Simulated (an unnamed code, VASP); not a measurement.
PbS in VASP and in the unnamed code

```
CELL_PARAMETERS angstrom
0.00000 2.97057 2.97057
2.97057 0.00000 2.97057
2.97057 2.97057 0.00000
ATOMIC_POSITIONS crystal
Pb 0.00000 0.00000 0.00000
S 0.50000 0.50000 0.50000
```

Alike in both runs: task single point; functional PBE; k mesh 8 × 8 × 8; occupations fermi-dirac, width 0.02 eV; non-collinear spin, spin-orbit coupling.

|  | VASP | unnamed code |
| --- | --- | --- |
| version | VASP 6.6.1 | unnamed code |
| potentials or method | VASP PAW PBE potentials, release 64 (Pb_d, S) | plane waves, PAW |
| plane-wave cutoff (eV) | 520 | 420 |
| valence electrons in the cell | 20 | 20 |

```tsv
	VASP	unnamed code	unnamed code less VASP
pressure (GPa)	1.6	1.4	-0.13
```

Cost of the runs:

|  | VASP | unnamed code |
| --- | --- | --- |
| wall time | not given | 11 s |
| run on | 1 core | 2 threads |
| processor | Intel Xeon Platinum 8559C (Emerald Rapids) | not recorded |
| launch command | `mpirun -np 1 vasp_ncl > vasp.out` | `dft run input.yaml --threads 2 --pin off --max-ram 2211MiB --backend cpu --events-out ev --progress --plain --runs-dir out` |

Each time is that of a single run on a shared host, so it is rough. A run may also have computed things that aren't shown. The unnamed code was a development build. These times show the scale of the cost.
